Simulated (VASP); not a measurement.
# PdSO in VASP: settings compared

The runs below take PdSO through single point, relaxation of cell and atoms, with HSE06, PBE, LDA.

Everything below comes from runs of VASP 6.6.1. Logs are shortened: lines on timing, memory, paths and dates and some standing lists are left out, and cuts for length are marked.

## (1) The cell of the first run

The cell holds a slab with vacuum, 3 atoms: a = 3.290 Å, b = 3.290 Å, c = 29.164 Å, α = 90.00°, β = 90.00°, γ = 120.00°.

## (2) Single point, HSE06

POSCAR

```
PdSO
1.0
    3.2895205604      0.0000000000      0.0000000000
   -1.6447602802      2.8488083716      0.0000000000
    0.0000000000      0.0000000000     29.1641312776
Pd O S
1 1 1
Direct
    0.0000000000      0.0000000000      0.3120426449
    0.3333333333      0.6666666667      0.3450121745
    0.6666666667      0.3333333333      0.2687399435
```

INCAR.step1

```
SYSTEM = PdSO
ALGO = Normal ; DIPOL = 0.5 0.5 0.309
EDIFF = 1E-5 ; ENCUT = 520
GGA = PE ; IDIPOL = 3
ISIF = 2 ; ISMEAR = 0
LASPH = .TRUE. ; LCHARG = .FALSE.
LDIPOL = .TRUE. ; LREAL = .FALSE.
LWAVE = .TRUE. ; NBANDS = 18
NELM = 60 ; PREC = Accurate
SIGMA = 0.01
```

INCAR.step2

```
SYSTEM = PdSO
ALGO = Normal ; DIPOL = 0.5 0.5 0.309
EDIFF = 1E-7 ; ENCUT = 520
GGA = PE ; HFSCREEN = 0.2079
IDIPOL = 3 ; ISIF = 2
ISMEAR = 0 ; ISTART = 1
LASPH = .TRUE. ; LCHARG = .FALSE.
LDIPOL = .TRUE. ; LHFCALC = .TRUE.
LREAL = .FALSE. ; LWAVE = .FALSE.
NBANDS = 18 ; NELM = 60
PREC = Accurate ; PRECFOCK = Normal
SIGMA = 0.01
```

KPOINTS

```
k-points
0
G
  6 6 1
  0 0 0
```

Potentials or basis: VASP PAW PBE potentials, release 64 (Pd, O, S).

Started as:

```
cat potpaw_PBE.64/Pd/POTCAR potpaw_PBE.64/O/POTCAR potpaw_PBE.64/S/POTCAR > POTCAR
cp INCAR.step1 INCAR
mpirun -np 1 vasp_std > vasp.out
cp INCAR.step2 INCAR
mpirun -np 1 vasp_std > vasp.out
```

OUTCAR:

```text
SYSTEM = PdSO
   EDIFF = 1E-7
   ENCUT = 520
   GGA = PE
   HFSCREEN = 0.2079
   ISIF = 2
   ISMEAR = 0
   ISTART = 1
   LASPH = .TRUE.
   LHFCALC = .TRUE.
   LREAL = .FALSE.
   NELM = 60
   PREC = Accurate
   PRECFOCK = Normal

 ion  position               nearest neighbor table
   1  0.000  0.000  0.312-   2 2.13   2 2.13   2 2.13   3 2.28   3 2.28   3 2.28
   2  0.333  0.667  0.345-   1 2.13   1 2.13   1 2.13
   3  0.667  0.333  0.269-   1 2.28   1 2.28   1 2.28

  LATTYP: Found a hexagonal cell.
 ALAT       =     3.2895205604
 C/A-ratio  =     8.8657695680

  Lattice vectors:

 A1 = (   3.2895205604,   0.0000000000,   0.0000000000)
 A2 = (  -1.6447602802,   2.8488083716,   0.0000000000)
 A3 = (   0.0000000000,   0.0000000000,  29.1641312776)

Analysis of symmetry for initial positions (statically):
=====================================================================
 Subroutine PRICEL returns:
 Original cell was already a primitive cell.

 Routine SETGRP: Setting up the symmetry group for a
 hexagonal supercell.

 Subroutine GETGRP returns: Found  6 space group operations
 (whereof  6 operations were pure point group operations)
 out of a pool of 24 trial point group operations.

The static configuration has the point symmetry C_3v.

Analysis of symmetry for dynamics (positions and initial velocities):
=====================================================================
 Subroutine PRICEL returns:
 Original cell was already a primitive cell.

 Routine SETGRP: Setting up the symmetry group for a
 hexagonal supercell.

 Subroutine GETGRP returns: Found  6 space group operations
 (whereof  6 operations were pure point group operations)
 out of a pool of 24 trial point group operations.

The dynamic configuration has the point symmetry C_3v.

 Subroutine INISYM returns: Found  6 space group operations
 (whereof  6 operations are pure point group operations),
 and found     1 'primitive' translations

----------------------------------------------------------------------------------------

                                     Primitive cell

  volume of cell :     273.3033

  direct lattice vectors                    reciprocal lattice vectors
     3.289520560  0.000000000  0.000000000     0.303995668  0.175511981  0.000000000
    -1.644760280  2.848808372  0.000000000     0.000000000  0.351023961  0.000000000
     0.000000000  0.000000000 29.164131278     0.000000000  0.000000000  0.034288695

  length of vectors
     3.289520560  3.289520560 29.164131278     0.351023961  0.351023961  0.034288695

  position of ions in fractional coordinates (direct lattice)
     0.000000000  0.000000000  0.312042645
     0.333333333  0.666666667  0.345012174
     0.666666667  0.333333333  0.268739944

  ion indices of the primitive-cell ions
   primitive index   ion index
                 1           1
                 2           2
                 3           3

----------------------------------------------------------------------------------------

 KPOINTS: k-points

Automatic generation of k-mesh.
 Grid dimensions read from file:
 generate k-points for:    6    6    1

 Generating k-lattice:

  Cartesian coordinates                     Fractional coordinates (reciprocal lattice)
     0.050665945  0.029251997  0.000000000     0.166666667 -0.000000000  0.000000000
     0.000000000  0.058503994  0.000000000     0.000000000  0.166666667  0.000000000
     0.000000000  0.000000000  0.034288695     0.000000000  0.000000000  1.000000000

  Length of vectors
     0.058503994  0.058503994  0.034288695

  Shift w.r.t. Gamma in fractional coordinates (k-lattice)
     0.000000000  0.000000000  0.000000000

 Subroutine IBZKPT returns following result:
 ===========================================

 Found      7 irreducible k-points:

 Following reciprocal coordinates:
            Coordinates               Weight
  0.000000  0.000000  0.000000      1.000000
  0.166667  0.000000  0.000000      6.000000
  0.333333  0.000000  0.000000      6.000000
  0.500000  0.000000  0.000000      3.000000
  0.166667  0.166667  0.000000      6.000000
  0.333333  0.166667  0.000000     12.000000
  0.333333  0.333333  0.000000      2.000000
   k-points           NKPTS =      7   k-points in BZ     NKDIM =     36   number of bands    NBANDS=     18
   number of dos      NEDOS =    301   number of ions     NIONS =      3
   total plane-waves  NPLWV = 129024
   dimension x,y,z NGX =    24 NGY =   24 NGZ =  224
   dimension x,y,z NGXF=    48 NGYF=   48 NGZF=  448
   ions per type =               1   1   1
   NGX,Y,Z   is equivalent  to a cutoff of  12.13, 12.13, 12.77 a.u.
   NGXF,Y,Z  is equivalent  to a cutoff of  24.26, 24.26, 25.54 a.u.
 SYSTEM =  PdSO
   PREC   = accura    normal or accurate (medium, high low for compatibility)
   ISTART =      1    job   : 0-new  1-cont  2-samecut
   ICHARG =      0    charge: 1-file 2-atom 10-const
   ISPIN  =      1    spin polarized calculation?
   LNONCOLLINEAR =      F non collinear calculations
   LSORBIT =      F    spin-orbit coupling
   LASPH  =      T    aspherical Exc in radial PAW
   ENCUT  =  520.0 eV  38.22 Ry    6.18 a.u.   6.12  6.12 54.23*2*pi/ulx,y,z
   NELM   =     60;   NELMIN=  2; NELMDL=  0     # of ELM steps
   EDIFF  = 0.1E-06   stopping-criterion for ELM
   LREAL  =      F    real-space projection
   EDIFFG = 0.1E-05   stopping-criterion for IOM
   NSW    =      0    number of steps for IOM
   IBRION =     -1    ionic relax: 0-MD 1-quasi-New 2-CG
   NFREE  =      0    steps in history (QN), initial steepest desc. (CG)
   ISIF   =      2    stress and relaxation
   ISYM   =      3    0-nonsym 1-usesym 2-fastsym
   POTIM  = 0.5000    time-step for ionic-motion
   TEBEG  =    0.0;   TEEND  =   0.0 temperature during run
   PSTRESS=    0.0 pullay stress
   NELECT =      22.0000    total number of electrons
   NUPDOWN=      -1.0000    fix difference up-down
   EMIN   =  10.00;   EMAX   =-10.00  energy-range for DOS
   EFERMI =   0.00;   METHOD = LEGACY
   ISMEAR =     0;   SIGMA  =   0.01  broadening in eV -4-tet -1-fermi 0-gaus
   EFERMI_NEDOS =   21; number of points for ismear=-14 and -15
   IALGO  =     38    algorithm
   IMIX   =      1    mixing-type and parameters
     AMIX     =   0.40;   BMIX     =  1.00
     AMIX_MAG =   1.60;   BMIX_MAG =  1.00
  volume/ion in A,a.u.               =      91.10       614.78
  Fermi-wavevector in a.u.,A,eV,Ry     =   0.706861  1.335774  6.798187  0.499653
  Thomas-Fermi vector in A             =   1.792755
   LORBIT       =      0    0 simple, 1 ext, 2 COOP (PROOUT), +10 PAW based schemes
   GGA     = PE    functional components
   LHFCALC =     T    Hartree Fock is set to
   PRECFOCK=normal    Normal, Fast or Accurate (Low or Medium for compatibility)
   ENCUT4O =  -1.0   cutoff for four orbital integrals eV
   NKREDX  =     1    reduce k-point grid by
   NKREDY  =     1    reduce k-point grid by
   NKREDZ  =     1    reduce k-point grid by
   AEXX    =    0.2500 exact exchange contribution
   HFSCREEN=    0.2079 screening length (either q_TF or 0.3 A-1)
   HFSCREENC=   0.2079 screening length for correlation (either q_TF or 0.3 A-1)
   ENCUTFOCK=  -1.0 apply spherical cutoff to Coloumb kernel
   IVDW    =     0    specifies the selected vdW correction
   LEPSILON=     F    determine dielectric tensor
   LRPA    =     F    only Hartree local field effects (RPA)
 non-spin polarized calculation
 Gauss-broadening in eV      SIGMA  =   0.01
  energy-cutoff  :      520.00
  volume of cell :      273.30
 maximum number of plane-waves:      7404
  NGX = 20; NGY = 20; NGZ =168

 number of electron      21.9999998 magnetization

 dipolmoment           0.000000      0.000000      0.115904 electrons x Angstroem

 Free energy of the ion-electron system (eV)
  ---------------------------------------------------
  ext. energy  EPLUGINS =         0.00000000
  ---------------------------------------------------
  free energy    TOTEN  =       -18.46822105 eV

  energy without entropy =      -18.46822105  energy(sigma->0) =      -18.46822105

 E-fermi :  -5.8298     XC(G=0):  -1.8686

 val. band max:       -5.9100816695   @ k =   0.1667   0.1667   0.0000
 cond. band min:      -4.0832663729   @ k =   0.3333   0.3333   0.0000
 fundamental gap:      1.8268152966
 Fermi energy:        -5.8297868792

 k-point     1 :       0.0000    0.0000    0.0000
  band No.  band energies     occupation
      1     -24.4915      2.00000
      2     -20.4644      2.00000
      3     -11.9394      2.00000
      4     -11.9394      2.00000
      5     -11.8917      2.00000
      6      -9.5530      2.00000
[... 10 lines left out ...]
     17       2.1858      0.00000
     18       2.8904      0.00000

 k-point     2 :       0.1667    0.0000    0.0000
  band No.  band energies     occupation
      1     -24.3692      2.00000
      2     -20.3227      2.00000
      3     -12.1159      2.00000
      4     -11.6730      2.00000
      5     -11.3656      2.00000
      6      -9.9238      2.00000
[... 10 lines left out ...]
     17       2.8578      0.00000
     18       3.3763      0.00000

 k-point     3 :       0.3333    0.0000    0.0000
  band No.  band energies     occupation
      1     -24.1593      2.00000
      2     -19.8950      2.00000
      3     -12.1493      2.00000
      4     -11.2830      2.00000
      5     -11.1953      2.00000
      6     -10.0493      2.00000
[... 10 lines left out ...]
     17       3.6882      0.00000
     18       4.0430      0.00000

 k-point     4 :       0.5000    0.0000    0.0000
  band No.  band energies     occupation
      1     -24.0746      2.00000
      2     -19.5751      2.00000
      3     -12.6858      2.00000
      4     -11.2656      2.00000
      5     -10.8595      2.00000
      6      -9.1961      2.00000
[... 10 lines left out ...]
     17       5.0421      0.00000
     18       5.3638      0.00000

 k-point     5 :       0.1667    0.1667    0.0000
  band No.  band energies     occupation
      1     -24.2070      2.00000
      2     -20.0269      2.00000
      3     -12.0088      2.00000
      4     -11.3746      2.00000
      5     -11.0211      2.00000
      6     -10.3876      2.00000
[... 10 lines left out ...]
     17       3.9394      0.00000
     18       4.2487      0.00000

 k-point     6 :       0.3333    0.1667    0.0000
  band No.  band energies     occupation
      1     -24.0747      2.00000
      2     -19.5915      2.00000
      3     -12.3179      2.00000
      4     -11.2805      2.00000
      5     -10.7656      2.00000
      6     -10.0171      2.00000
[... 10 lines left out ...]
     17       4.7484      0.00000
     18       5.2663      0.00000

 k-point     7 :       0.3333    0.3333    0.0000
  band No.  band energies     occupation
      1     -24.0379      2.00000
      2     -19.4192      2.00000
      3     -12.2110      2.00000
      4     -10.9853      2.00000
      5     -10.8204      2.00000
      6      -9.9821      2.00000
[... 10 lines left out ...]
     17       6.5130      0.00000
     18       6.6157      0.00000

------------------------ aborting loop because EDIFF is reached ----------------------------------------

 vacuum level on the upper side and lower side of the slab       (xc-potential included)         1.077        -1.245

  FORCE on cell =-STRESS in cart. coord.  units (eV):
  Direction    XX          YY          ZZ          XY          YZ          ZX
  --------------------------------------------------------------------------------------
  -------------------------------------------------------------------------------------
  Total       -1.1274205     -1.1274205     -0.7804599     -0.0000000     -0.0000000      0.0000000
  in kB       -6.6092416     -6.6092416     -4.5752653     -0.0000000     -0.0000000      0.0000000
  external PRESSURE =      -5.9312495 kB  Pullay stress =       0.0000000 kB

 VOLUME and BASIS-vectors are now :
 -----------------------------------------------------------------------------
  energy-cutoff  :      520.00
  volume of cell :      273.30
      direct lattice vectors                 reciprocal lattice vectors
     3.289520560  0.000000000  0.000000000     0.303995668  0.175511981  0.000000000
    -1.644760280  2.848808372  0.000000000     0.000000000  0.351023961  0.000000000
     0.000000000  0.000000000 29.164131278     0.000000000  0.000000000  0.034288695

 POSITION                                       TOTAL-FORCE (eV/Angst)
 -----------------------------------------------------------------------------------
      0.00000      0.00000      9.10045        -0.000000     -0.000000      0.154664
     -0.00000      1.89921     10.06198         0.000000      0.000000     -0.417738
      1.64476      0.94960      7.83757        -0.000000      0.000000      0.263074
 -----------------------------------------------------------------------------------
    total drift:                                0.000000      0.000000      0.001651

  FREE ENERGIE OF THE ION-ELECTRON SYSTEM (eV)
  ---------------------------------------------------
  free  energy   TOTEN  =       -18.4682210542 eV

  energy  without entropy=      -18.4682210542  energy(sigma->0) =      -18.46822105

 vacuum level on the upper side and lower side of the slab         3.032         0.666
```

Wall time 47 min (1 thread of Intel Xeon Platinum 8259CL at 2.50GHz (Skylake/Cascade Lake), shared host); peak memory 0.53 GiB.

What came out:

* Free energy: -18.4682 eV
* Largest force: 0.418 eV/Å
* Band gap on the k mesh: 1.83 eV (least direct gap 2.64 eV)

Forces on the atoms (eV/Å):
```
Pd   0.000  0.000  0.155
O    0.000  0.000 -0.418
S    0.000  0.000  0.263
```

Levels at points of the mesh, in eV from the valence-band top:
| k point | band 7 | band 8 | band 9 | band 10 | band 11 | band 12 | band 13 | band 14 | band 15 | band 16 |
| --- | --- | --- | --- | --- | --- | --- | --- | --- | --- | --- |
| (0.00, 0.00, 0.00) | -3.64 | -1.53 | -0.39 | -0.30 | -0.30 | 3.93 | 3.93 | 6.03 | 6.67 | 7.43 |
| (0.50, 0.00, 0.00) | -3.15 | -2.93 | -2.10 | -1.86 | -0.99 | 3.09 | 3.61 | 8.21 | 8.88 | 10.60 |

Caveat: the PAW data sets were made with another functional, which shifts forces and pressure a little.

(Continued in part 2 of 3.)
